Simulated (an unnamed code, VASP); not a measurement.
## CsBr: VASP beside the unnamed code

```
Cs Br
1.0
     4.34497    0.00000    0.00000
     0.00000    4.34497    0.00000
     0.00000    0.00000    4.34497
Cs Br
1 1
Direct
  0.00000 0.00000 0.00000
  0.50000 0.50000 0.50000
```

Alike in both runs: task single point; functional PBE; k mesh 6 × 6 × 6; occupations gaussian, width 0.02 eV; no spin polarisation.

|  | VASP | unnamed code |
| --- | --- | --- |
| version | VASP 6.6.1 | unnamed code |
| potentials or method | VASP PAW PBE potentials, release 64 (Cs_sv, Br), cutoff 500 eV | scalar-relativistic, plane waves, PAW |
| valence electrons in the cell | 16 | 16 |

The unnamed code gave:

```
gap on the k mesh at the Fermi level (eV) : 4.37
least direct gap on the mesh (eV)         : 4.38
pressure (GPa)                            : 0.4
```

What did VASP give for the same quantities?

gap on the k mesh at the Fermi level (eV): 4.36; least direct gap on the mesh (eV): 4.37; pressure (GPa): 0.5.

Neither program's run includes spin-orbit coupling.

Cost of the runs:

- unnamed code: 2.1 s of wall time on 1 thread of an Arm Neoverse V1, started by `dft run input.yaml --threads 1 --pin off --max-ram 2560MiB --backend cpu --events-out ev --progress --plain --runs-dir out`.

Each run was timed once on a host shared with other jobs, which can slow it. A time includes anything else that the run computed. The unnamed code was a development build.
